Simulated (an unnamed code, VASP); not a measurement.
Two plane-wave programs on Li2S

POSCAR

```
Li2S
1.0
    0.0000000000      2.8452833938      2.8452833938
    2.8452833938      0.0000000000      2.8452833938
    2.8452833938      2.8452833938      0.0000000000
Li S
2 1
Direct
    0.2703494668      0.2296505332      0.2160842220
    0.7703494668      0.7296505332      0.7160842220
   -0.0088100624      0.0088100624      0.0146834373
```

The input INCAR.step1:

```
SYSTEM = Li2S
ALGO = Normal
EDIFF = 1E-4
ENCUT = 520
GGA = PE
ISMEAR = 0
LASPH = .True.
LCHARG = .False.
LREAL = .False.
LWAVE = .True.
NBANDS = 13
NELM = 100
PREC = Accurate
SIGMA = 0.05
```

INCAR.step2

```
SYSTEM = Li2S
ALGO = Normal
EDIFF = 1E-7
ENCUT = 520
ISIF = 2
ISMEAR = 0
ISTART = 1
LASPH = .True.
LCHARG = .False.
LMIXTAU = .True.
LREAL = .False.
LWAVE = .False.
METAGGA = R2SCAN
NBANDS = 13
NELM = 100
PREC = Accurate
SIGMA = 0.05
```

KPOINTS

```
k-points
0
Gamma
  8 8 8
  0 0 0
```

Input for the unnamed code:

```yaml
crystal:
  lattice:
    - [0.0, 2.8452833938, 2.8452833938]
    - [2.8452833938, 0.0, 2.8452833938]
    - [2.8452833938, 2.8452833938, 0.0]
  atoms:
    - { symbol: Li, position: [0.2703494668, 0.2296505332, 0.216084222] }
    - { symbol: Li, position: [0.7703494668, 0.7296505332, 0.716084222] }
    - { symbol: S, position: [-0.0088100624, 0.0088100624, 0.0146834373] }
basis:
  ecutwfc: 520.0
kpoints:
  mp_grid: { grid: [8, 8, 8] }
hamiltonian:
  xc: r2scan
scf:
  occupations: { method: gaussian, width: 0.05 }
output:
  forces: true
  stress: true
  eigenvalues: true
```

Change from the starting cell: mode 4 frozen in at -0.154 Å and mode 5 at -0.039 Å (largest displacements).

Alike in both runs: task single point; functional r2SCAN; k mesh 8 × 8 × 8; occupations gaussian, width 0.05 eV; no spin polarisation.

|  | VASP | unnamed code |
| --- | --- | --- |
| version | VASP 6.6.1 | unnamed code |
| potentials or method | VASP PAW PBE potentials, release 64 (Li_sv, S), cutoff 520 eV | scalar-relativistic, plane waves, PAW |
| valence electrons in the cell | 12 | 12 |

|  | VASP | unnamed code | unnamed code less VASP |
| --- | --- | --- | --- |
| gap on the k mesh at the Fermi level (eV) | 3.76 | 3.77 | +0.016 |
| least direct gap on the mesh (eV) | 4.96 | 4.88 | -0.083 |
| rms of the force components (eV/Å) | 0.372 | 0.372 | 0.0000 |

VASP's potentials were made for PBE, not for r2SCAN. Atom by atom the forces differ by 0.005 eV/Å (rms over components).

Noted on VASP's run: the cutoff is short for stress, so the pressure is rough.

How long it took:

- unnamed code: 20 s of wall time on 1 thread of an Arm Neoverse V1, started by `dft run input.yaml --threads 1 --pin off --max-ram 2048MiB --backend cpu --events-out ev --progress --plain --runs-dir out`.

Each run was timed once on a host shared with other jobs, which can slow it. A run may also have computed things that aren't shown. The unnamed code was a development build. These times show the scale of the cost.
